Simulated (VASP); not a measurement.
The system is CoSi.

```xyz
2
Lattice="2.6168 0.0000 0.0000 0.0000 2.6168 0.0000 0.0000 0.0000 3.1358" Properties=species:S:1:pos:R:3 pbc="T T T"
Co    0.0000    0.0000    0.0000
Si    1.3084    1.3084    1.5679
```

Base run:

```yaml
Program: VASP 6.6.1
Functional: PBE
Potentials_or_basis: VASP PAW PBE potentials, release 64 (Co, Si)
Cutoff: 520 eV
k_mesh: 16 × 16 × 14
Occupations: gaussian, width 0.1 eV
Spin: no spin polarisation
```

Its results: band gap on the k mesh zero (an odd number of electrons rules out a gap without spin polarisation); pressure -0.1 GPa.

Problem. The run is repeated on the same cell with these changes: functional from PBE to r2SCAN. What comes out?

Solution. Band gap on the k mesh zero (an odd number of electrons rules out a gap without spin polarisation); pressure -8.5 GPa.

Caveats: the run has no spin polarisation; the cell stands under tension (at least some runs); the PAW data sets were made with another functional, which shifts forces and pressure a little (at least some runs).

Wall time of the runs with 2 atoms in the input: PBE single point, 73 s; r2SCAN single point, 4.3 min. They ran on one MPI rank of Intel Xeon 8259CL. Launch command: `mpirun -np 1 vasp_std > vasp.out`. This isn't a like-for-like benchmark. The hosts were shared with other jobs.
